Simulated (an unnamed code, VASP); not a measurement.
# Nb2InSe: VASP beside the unnamed code

```
Nb In Se
1.0
     3.22210    0.00000    0.00000
    -1.61105    2.79042    0.00000
     0.00000    0.00000   16.93619
Nb In Se
4 2 2
Direct
  0.66667 0.33333 0.35958
  0.66667 0.33333 0.85958
  0.66667 0.33333 0.14042
  0.66667 0.33333 0.64042
  0.00000 0.00000 0.50000
  0.00000 0.00000 0.00000
  0.33333 0.66667 0.25000
  0.33333 0.66667 0.75000
```

Alike in both runs: task single point; functional PBE; k mesh 6 × 6 × 2; occupations gaussian, width 0.2 eV; no spin polarisation.

|  | VASP | unnamed code |
| --- | --- | --- |
| version | VASP 6.6.1 | unnamed code |
| potentials or method | VASP PAW PBE potentials, release 64 (Nb_sv, In_d, Se) | scalar-relativistic, plane waves, PAW |
| plane-wave cutoff (eV) | 520 | 420 |
| valence electrons in the cell | 90 | 110 |

VASP gave:

```
gap on the k mesh at the Fermi level (eV)                     : none
pressure (GPa)                                                : 0.0
traceless stress, the component that is largest in VASP (GPa) : 0.28
rms of the force components (eV/Å)                            : 0.012
```

Q: What did the unnamed code give for the same quantities?

A: gap on the k mesh at the Fermi level (eV): none; pressure (GPa): 0.1; traceless stress, the component that is largest in VASP (GPa): 0.30; rms of the force components (eV/Å): 0.013.

Atom by atom the forces differ by 0.001 eV/Å (rms over components). A gap of «none» marks a metal or a gap that the smearing closes. VASP's potentials hold 90 valence electrons a cell and the unnamed code's 110, so a difference there can come from the potentials and not from the codes.

The k mesh is coarse, so the values compare programs but aren't converged.

Cost of the runs:

- unnamed code: 18 s of wall time on 1 thread of an Arm Neoverse N1, started by `dft run input.yaml --threads 1 --pin off --max-ram 2560MiB --backend cpu --events-out ev --progress --plain --runs-dir out`.

Each time is that of a single run on a host shared with other jobs, which can slow it. A time includes anything else that the run computed. The unnamed code was a development build. These times show the scale of the cost.
